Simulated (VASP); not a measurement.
MgAl14N16 (a cell with a defect), 31 atoms in the cell. The cell holds a defect, 31 atoms: a = 6.260 Å, b = 6.260 Å, c = 10.035 Å, α = 90.00°, β = 90.00°, γ = 120.00°. 

* Program: VASP 6.6.1
* Task: single point
* Functional: PBE
* Potentials or basis: VASP PAW PBE potentials, release 64 (Mg, N, Al)
* Cutoff: 520 eV
* k mesh: 1 × 1 × 1, shifted
* Occupations: fermi-dirac, width 0.01 eV
* Spin: no spin polarisation
* Dipole correction: no
* Charge: -4
* Further INCAR settings: LREAL = Auto; ALGO = Normal; EDIFF = 1e-06; NBANDS = 83; NELECT = 128.0

Potentials or basis: VASP PAW PBE potentials, release 64 (Mg, N, Al).

Launch:

```sh
$ cat potpaw_PBE.64/Mg/POTCAR potpaw_PBE.64/N/POTCAR potpaw_PBE.64/Al/POTCAR > POTCAR
$ mpirun -np 1 vasp_std > vasp.out
```

Hardware: 1 thread of Intel Xeon 8481C, with other jobs on the host.

Task: Estimate the wall time of this run.

Result: It took 5.5 min on 1 thread of Intel Xeon 8481C, on a shared host, peak memory 0.49 GiB. Counts: scf iterations 16, k points 6.
